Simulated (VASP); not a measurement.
Wanted: the native input for a VASP 6.6.1 run.

| Property | Result |
| --- | --- |
| Task | single point |
| Functional | PBE |
| Potentials or basis | VASP PAW PBE potentials, release 64 (Cr_pv) |
| Cutoff | 500 eV |
| k mesh | 20 × 20 × 20 |
| Occupations | gaussian, width 0.03 eV |
| Spin | collinear spin, antiferromagnetic start |
| Starting moments | [1.13, -1.13] μB |
| Dipole correction | no |
| Further INCAR settings | ALGO = Normal; EDIFF = 1e-06; NBANDS = 23 |

The structure of Cr lies in POSCAR:

```
Cr
1.0
    2.9230116826      0.0000000000      0.0000000000
    0.0000000000      2.9230116826      0.0000000000
    0.0000000000      0.0000000000      2.9230116826
Cr
2
Direct
    0.0000000000      0.0000000000      0.0000000000
    0.5000000000      0.5000000000      0.5000000000
```

The input as run:

INCAR

```
ALGO = Normal
EDIFF = 1E-6
ENCUT = 500
GGA = PE
GGA_COMPAT = F
ISIF = 2
ISMEAR = 0
ISPIN = 2
LASPH = T
LCHARG = T
LELF = T
LMAXMIX = 4
LORBIT = 11
LREAL = F
LVHAR = T
LWAVE = F
MAGMOM = 1.13 -1.13
NBANDS = 23
NELM = 200
PREC = Accurate
SIGMA = 0.03
```

KPOINTS

```
k-points
0
Gamma
  20 20 20
```

Potentials or basis: VASP PAW PBE potentials, release 64 (Cr_pv).

Run with:

```sh
$ cat potpaw_PBE.64/Cr_pv/POTCAR > POTCAR
$ mpirun -np 1 vasp_std > vasp.out
```

Results of the run:

The pressure is -8.9 GPa and the band gap on the k mesh is zero (filled and empty bands overlap). The net moment is 0.00 μB per cell, the site moments are Cr +1.52, -1.52 μB and the valence electrons inside the program's atomic spheres are Cr 10.90.

Caveat: the cell stands under tension; the antiferromagnetic order is the one typed at the start, and another may lie lower.

It took 4.6 min on 1 thread of Oxide Virtual Turin-like Processor (shared host), peak memory 0.28 GiB.
